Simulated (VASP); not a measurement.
A run of VASP 6.6.1 is set up as follows.

File INCAR:

```
SYSTEM = AcSb3
PREC     = Accurate       ! precision mode
ENCUT    = 520            ! plane-wave cutoff, eV
EDIFF    = 1E-7           ! SCF threshold, eV
ISMEAR   = 0              ! smearing method
SIGMA    = 0.05           ! smearing width, eV
LREAL    = .False.        ! projectors in reciprocal space
LASPH    = .True.         ! aspherical terms in the spheres
NELM     = 100            ! most SCF steps
ALGO     = Normal         ! electronic algorithm
ISIF     = 2              ! what is computed and relaxed
LWAVE    = .False.        ! write WAVECAR
LCHARG   = .False.        ! write CHGCAR
GGA      = PS             ! functional
NBANDS   = 21             ! bands
```

The input KPOINTS:

```
Automatic mesh
0
Gamma
  4 4 4
  0 0 0
```

POSCAR

```
AcSb3
1.0
    5.2898012011      0.0000000000      0.0000000000
    0.0000000000      5.2898012011      0.0000000000
    0.0000000000      0.0000000000      5.2898012011
Ac Sb
1 3
Direct
    0.0000000000      0.0000000000      0.0000000000
    0.0000000000      0.5000000000      0.5000000000
    0.5000000000      0.5000000000      0.0000000000
    0.5000000000      0.0000000000      0.5000000000
```

Potentials or basis: VASP PAW PBE potentials, release 64 (Ac, Sb).

Run with:

```console
$ cat potpaw_PBE.64/Ac/POTCAR potpaw_PBE.64/Sb/POTCAR > POTCAR
$ mpirun -np 1 vasp_std > vasp.out
```

(1) What does it give for the band gap on the k mesh?

(2) Predict the pressure.

## Answers

(1) zero (bands 13 and 14 overlap by 2.71 eV).

(2) -9.3 GPa.

Caveat: the cell stands under tension; the PAW data sets were made with another functional, which shifts forces and pressure a little; spin-orbit coupling is left out, which moves the levels of the heavy elements.

Timing: the PBEsol single point behind this (4 atoms in its input) took 33 s on one MPI rank of Intel Xeon Platinum 8488C (Sapphire Rapids). The host was shared with other jobs, which can slow a run.
